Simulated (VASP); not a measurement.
Input of a VASP 6.6.1 run:

Contents of INCAR:

```
SYSTEM = CaAlSiH
ALGO = Normal ; EDIFF = 1E-6
ENCUT = 500 ; GGA = CA
GGA_COMPAT = .FALSE. ; ISIF = 2
ISMEAR = 0 ; LASPH = .TRUE.
LCHARG = .FALSE. ; LREAL = .FALSE.
LWAVE = .FALSE. ; NBANDS = 17
NELM = 120 ; PREC = Accurate
SIGMA = 0.03
```

File KPOINTS:

```
k-points
0
G
  9 9 8
  0 0 0
```

POSCAR

```
CaAlSiH
1.0
    4.0895539121      0.0000000000      0.0000000000
   -2.0447769561      3.5416575780      0.0000000000
    0.0000000000      0.0000000000      4.4575778630
Ca Al Si H
1 1 1 1
Direct
    1.0000000000      0.0000000000      0.0070869358
    0.6666666667      0.3333333333      0.4641972688
    0.3333333333      0.6666666667      0.5658519479
    0.6666666667      0.3333333333      0.0695638475
```

Potentials or basis: VASP PAW LDA potentials, release 64 (Ca_sv, Al, Si, H).

The run is started by

```console
$ cat potpaw_LDA.64/Ca_sv/POTCAR potpaw_LDA.64/Al/POTCAR potpaw_LDA.64/Si/POTCAR potpaw_LDA.64/H/POTCAR > POTCAR
$ mpirun -np 1 vasp_std > vasp.out
```

**Question.** Predict the pressure.

**Answer.** 0.1 GPa.

**Question.** Estimate the largest force.

**Answer.** 0.006 eV/Å.

**Question.** What does it give for the band gap on the k mesh?

**Answer.** 0.10 eV (least direct gap 0.97 eV).

Forces in eV/Å, atoms in the order of the input:
```
Ca   0.000  0.000  0.002
Al   0.000  0.000  0.006
Si   0.000  0.000 -0.002
H    0.000  0.000 -0.006
```

A k mesh can miss the band edges.

Time and hardware: the LDA single point behind this (4 atoms in its input) took 57 s of wall time on one MPI rank of Intel Xeon (Emerald Rapids). The host was shared, so the time is rough.
